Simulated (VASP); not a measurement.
# F4Si in VASP: single point with r2SCAN

Aim: the single point of F4Si with r2SCAN.

Everything below comes from runs of VASP 6.6.1. Logs are shortened: lines on timing, memory, paths and dates and some standing lists are left out, and cuts for length are marked.

**1. The cell of the first run**

The cell holds a molecule in a box, 5 atoms: a = 15.000 Å, b = 15.500 Å, c = 16.000 Å, α = 90.00°, β = 90.00°, γ = 90.00°.

**2. Single point, r2SCAN**

POSCAR

```
SiF4
1.0
   15.0000000000      0.0000000000      0.0000000000
    0.0000000000     15.5000000000      0.0000000000
    0.0000000000      0.0000000000     16.0000000000
F Si
4 1
Direct
    0.5009571174      0.4984209235      0.4025405980
    0.5977036344      0.4999628396      0.5333325272
    0.4511854720      0.5829508119      0.5308177551
    0.4501561678      0.4186647459      0.5333089437
    0.4999976084      0.5000006792      0.5000001761
```

INCAR.step1

```
PREC = Accurate
ENCUT = 520
ISMEAR = 0
SIGMA = 0.005
LREAL = F
LASPH = T
NELM = 60
ISYM = 0
NBANDS = 24
GGA = PE
ALGO = Normal
EDIFF = 1E-4
LWAVE = T
LCHARG = F
```

INCAR.step2

```
PREC = Accurate
ENCUT = 520
EDIFF = 1E-6
ISMEAR = 0
SIGMA = 0.005
LREAL = F
LASPH = T
NELM = 60
ALGO = Normal
ISIF = 2
LWAVE = F
LCHARG = F
METAGGA = R2SCAN
LMIXTAU = T
ISYM = 0
NBANDS = 24
ISTART = 1
```

KPOINTS

```
Automatic mesh
0
Gamma
  1 1 1
```

Potentials or basis: VASP PAW PBE potentials, release 64 (F, Si).

Run with:

```bash
> cat potpaw_PBE.64/F/POTCAR potpaw_PBE.64/Si/POTCAR > POTCAR
> cp INCAR.step1 INCAR
> mpirun -np 1 vasp_gam > vasp.out
> cp INCAR.step2 INCAR
> mpirun -np 1 vasp_gam > vasp.out
```

OUTCAR:

```text
PREC = Accurate
   ENCUT = 520
   EDIFF = 1E-6
   ISMEAR = 0
   LREAL = F
   LASPH = T
   NELM = 60
   ISIF = 2
   METAGGA = R2SCAN
   ISYM = 0
   ISTART = 1

 ion  position               nearest neighbor table
   1  0.501  0.498  0.403-   5 1.56
   2  0.598  0.500  0.533-   5 1.56
   3  0.451  0.583  0.531-   5 1.56
   4  0.450  0.419  0.533-   5 1.56
   5  0.500  0.500  0.500-   3 1.56   4 1.56   2 1.56   1 1.56

IMPORTANT INFORMATION: All symmetrisations will be switched off!
NOSYMM: (Re-)initialisation of all symmetry stuff for point group C_1.

----------------------------------------------------------------------------------------

                                     Primitive cell

  volume of cell :    3720.0000

  direct lattice vectors                    reciprocal lattice vectors
    15.000000000  0.000000000  0.000000000     0.066666667  0.000000000  0.000000000
     0.000000000 15.500000000  0.000000000     0.000000000  0.064516129  0.000000000
     0.000000000  0.000000000 16.000000000     0.000000000  0.000000000  0.062500000

  length of vectors
    15.000000000 15.500000000 16.000000000     0.066666667  0.064516129  0.062500000

  position of ions in fractional coordinates (direct lattice)
     0.500957117  0.498420923  0.402540598
     0.597703634  0.499962840  0.533332527
     0.451185472  0.582950812  0.530817755
     0.450156168  0.418664746  0.533308944
     0.499997608  0.500000679  0.500000176

  ion indices of the primitive-cell ions
   primitive index   ion index
                 1           1
                 2           2
                 3           3
                 4           4
                 5           5

----------------------------------------------------------------------------------------

 KPOINTS: Automatic mesh

Automatic generation of k-mesh.
 Grid dimensions read from file:
 generate k-points for:    1    1    1

 Generating k-lattice:

  Cartesian coordinates                     Fractional coordinates (reciprocal lattice)
     0.066666667  0.000000000  0.000000000     1.000000000  0.000000000  0.000000000
     0.000000000  0.064516129  0.000000000     0.000000000  1.000000000  0.000000000
     0.000000000  0.000000000  0.062500000     0.000000000  0.000000000  1.000000000

  Length of vectors
     0.066666667  0.064516129  0.062500000

  Shift w.r.t. Gamma in fractional coordinates (k-lattice)
     0.000000000  0.000000000  0.000000000

 Subroutine IBZKPT returns following result:
 ===========================================

 Found      1 irreducible k-points:

 Following reciprocal coordinates:
            Coordinates               Weight
  0.000000  0.000000  0.000000      1.000000
   k-points           NKPTS =      1   k-points in BZ     NKDIM =      1   number of bands    NBANDS=     24
   number of dos      NEDOS =    301   number of ions     NIONS =      5
   total plane-waves  NPLWV = ******
   dimension x,y,z NGX =   112 NGY =  120 NGZ =  120
   dimension x,y,z NGXF=   224 NGYF=  240 NGZF=  240
   ions per type =               4   1
   NGX,Y,Z   is equivalent  to a cutoff of  12.41, 12.87, 12.47 a.u.
   NGXF,Y,Z  is equivalent  to a cutoff of  24.83, 25.74, 24.94 a.u.
 SYSTEM =  unknown system
   PREC   = accura    normal or accurate (medium, high low for compatibility)
   ISTART =      1    job   : 0-new  1-cont  2-samecut
   ICHARG =      0    charge: 1-file 2-atom 10-const
   ISPIN  =      1    spin polarized calculation?
   LNONCOLLINEAR =      F non collinear calculations
   LSORBIT =      F    spin-orbit coupling
   LASPH  =      T    aspherical Exc in radial PAW
   ENCUT  =  520.0 eV  38.22 Ry    6.18 a.u.  27.89 28.82 29.75*2*pi/ulx,y,z
   NELM   =     60;   NELMIN=  2; NELMDL=  0     # of ELM steps
   EDIFF  = 0.1E-05   stopping-criterion for ELM
   LREAL  =      F    real-space projection
   EDIFFG = 0.1E-04   stopping-criterion for IOM
   NSW    =      0    number of steps for IOM
   IBRION =     -1    ionic relax: 0-MD 1-quasi-New 2-CG
   NFREE  =      0    steps in history (QN), initial steepest desc. (CG)
   ISIF   =      2    stress and relaxation
   ISYM   =      0    0-nonsym 1-usesym 2-fastsym
   POTIM  = 0.5000    time-step for ionic-motion
   TEBEG  =    0.0;   TEEND  =   0.0 temperature during run
   PSTRESS=    0.0 pullay stress
   NELECT =      32.0000    total number of electrons
   NUPDOWN=      -1.0000    fix difference up-down
   EMIN   =  10.00;   EMAX   =-10.00  energy-range for DOS
   EFERMI =   0.00;   METHOD = LEGACY
   ISMEAR =     0;   SIGMA  =   0.01  broadening in eV -4-tet -1-fermi 0-gaus
   EFERMI_NEDOS =   21; number of points for ismear=-14 and -15
   IALGO  =     38    algorithm
   IMIX   =      4    mixing-type and parameters
     AMIX     =   0.40;   BMIX     =  1.00
     AMIX_MAG =   1.60;   BMIX_MAG =  1.00
  volume/ion in A,a.u.               =     744.00      5020.76
  Fermi-wavevector in a.u.,A,eV,Ry     =   0.335437  0.633883  1.530897  0.112518
  Thomas-Fermi vector in A             =   1.234978
   LORBIT       =      0    0 simple, 1 ext, 2 COOP (PROOUT), +10 PAW based schemes
   METAGGA = R2SCAN    functional components
   LHFCALC =     F    Hartree Fock is set to
   AEXX    =    0.0000 exact exchange contribution
   IVDW    =     0    specifies the selected vdW correction
   LEPSILON=     F    determine dielectric tensor
   LRPA    =     F    only Hartree local field effects (RPA)
 non-spin polarized calculation
 Gauss-broadening in eV      SIGMA  =   0.01
  energy-cutoff  :      520.00
  volume of cell :     3720.00
 maximum number of plane-waves:     50071
 NGX is ok and might be reduce to   112
   NGX = 55   NGY = 57   NGZ = 59

 number of electron      31.9999982 magnetization

 Free energy of the ion-electron system (eV)
  ---------------------------------------------------
  ext. energy  EPLUGINS =         0.00000000
  ---------------------------------------------------
  free energy    TOTEN  =       -37.52484922 eV

  energy without entropy =      -37.52484922  energy(sigma->0) =      -37.52484922

 E-fermi : -10.9752     XC(G=0):  -0.2244

 val. band max:      -11.0856152472   @ k =   0.0000   0.0000   0.0000
 cond. band min:      -0.5233086420   @ k =   0.0000   0.0000   0.0000
 fundamental gap:     10.5623066051
 Fermi energy:       -10.9751600333

 k-point     1 :       0.0000    0.0000    0.0000
  band No.  band energies     occupation
      1     -33.3789      2.00000
      2     -32.4417      2.00000
      3     -32.4412      2.00000
      4     -32.4411      2.00000
      5     -15.5299      2.00000
      6     -13.7115      2.00000
[... 16 lines left out ...]
     23       0.7590      0.00000
     24       1.0222      0.00000

------------------------ aborting loop because EDIFF is reached ----------------------------------------

  FORCE on cell =-STRESS in cart. coord.  units (eV):
  Direction    XX          YY          ZZ          XY          YZ          ZX
  --------------------------------------------------------------------------------------
  -------------------------------------------------------------------------------------
  Total        0.4057310      0.3993645      0.4008586      0.0003826      0.0006442     -0.0000537
  in kB        0.1747454      0.1720034      0.1726469      0.0001648      0.0002775     -0.0000231
  external PRESSURE =       0.1731319 kB  Pullay stress =       0.0000000 kB

 VOLUME and BASIS-vectors are now :
 -----------------------------------------------------------------------------
  energy-cutoff  :      520.00
  volume of cell :     3720.00
      direct lattice vectors                 reciprocal lattice vectors
    15.000000000  0.000000000  0.000000000     0.066666667  0.000000000  0.000000000
     0.000000000 15.500000000  0.000000000     0.000000000  0.064516129  0.000000000
     0.000000000  0.000000000 16.000000000     0.000000000  0.000000000  0.062500000

 POSITION                                       TOTAL-FORCE (eV/Angst)
 -----------------------------------------------------------------------------------
      7.51436      7.72552      6.44065        -0.001217      0.000009     -0.280951
      8.96555      7.74942      8.53332         0.267659     -0.000260      0.097523
      6.76778      9.03574      8.49308        -0.135456      0.238036      0.084742
      6.75234      6.48930      8.53294        -0.130753     -0.236856      0.096796
      7.49996      7.75001      8.00000        -0.000233     -0.000928      0.001891
 -----------------------------------------------------------------------------------
    total drift:                                0.002695      0.002838     -0.003206

  FREE ENERGIE OF THE ION-ELECTRON SYSTEM (eV)
  ---------------------------------------------------
  free  energy   TOTEN  =       -37.5248492235 eV

  energy  without entropy=      -37.5248492235  energy(sigma->0) =      -37.52484922
```

It took 18 min on 1 thread of Intel Xeon Platinum 8259CL at 2.50GHz (Skylake/Cascade Lake), shared host; peak memory 2.9 GiB.

What came out:

```yaml
Free_energy: -37.5248 eV
Largest_force: 0.287 eV/Å
Gap_between_the_frontier_levels: 10.56 eV
```

Forces on the atoms (eV/Å):
```
F   -0.001  0.000 -0.281
F    0.268  0.000  0.098
F   -0.135  0.238  0.085
F   -0.131 -0.237  0.097
Si   0.000 -0.001  0.002
```

Levels at points of the mesh, in eV from the valence-band top:
| k point | band 13 | band 14 | band 15 | band 16 | band 17 | band 18 | band 19 | band 20 |
| --- | --- | --- | --- | --- | --- | --- | --- | --- |
| (0.00, 0.00, 0.00) | -0.99 | 0.00 | 0.00 | 0.00 | 10.56 | 11.33 | 11.72 | 11.75 |

Caveat: the PAW data sets were made with another functional, which shifts forces and pressure a little.
